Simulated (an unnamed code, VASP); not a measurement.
One calculation of Mo, two programs

```
Mo
1.0
    -1.58023    1.58023   -1.58023
    -1.58023   -1.58023    1.58023
     0.00000    7.55479    6.50130
Mo
4
Cartesian
  0.0000 5.5308 5.5308
  -1.5802 0.7901 0.7901
  0.0000 2.3704 2.3704
  -1.5802 3.9506 3.9506
```

Alike in both runs: task single point; functional PBE; k mesh 17 × 17 × 5; occupations gaussian, width 0.15 eV; no spin polarisation.

|  | VASP | unnamed code |
| --- | --- | --- |
| version | VASP 6.6.1 | unnamed code |
| potentials or method | VASP PAW PBE potentials, release 64 (Mo_sv) | scalar-relativistic, plane waves, PAW |
| plane-wave cutoff (eV) | 520 | 420 |
| valence electrons in the cell | 56 | 56 |

The unnamed code gave:

| Item | Value |
| --- | --- |
| gap on the k mesh at the Fermi level (eV) | none |
| pressure (GPa) | -9.9 |
| traceless stress, the component that is largest in VASP (GPa) | -2.84 |
| rms of the force components (eV/Å) | 0.398 |

Q: Estimate VASP's values.

A: gap on the k mesh at the Fermi level (eV): none; pressure (GPa): -9.5; traceless stress, the component that is largest in VASP (GPa): -2.87; rms of the force components (eV/Å): 0.404.

Atom by atom the forces differ by 0.007 eV/Å (rms over components). A gap of «none» marks a metal or a gap that the smearing closes.

Cost of the runs:

|  | VASP | unnamed code |
| --- | --- | --- |
| wall time | not given | 60 s |
| run on | 1 core | 2 threads |
| processor | Intel Xeon Platinum 8488C (Sapphire Rapids) | Arm Neoverse N1 |
| launch command | `mpirun -np 1 vasp_std > vasp.out` | `dft run input.yaml --threads 2 --pin off --max-ram 4096MiB --backend cpu --events-out ev --progress --plain --runs-dir out` |

Each time is that of a single run on a host shared with other jobs, which can slow it. A time includes anything else that the run computed. The unnamed code was a development build. These times show the scale of the cost.
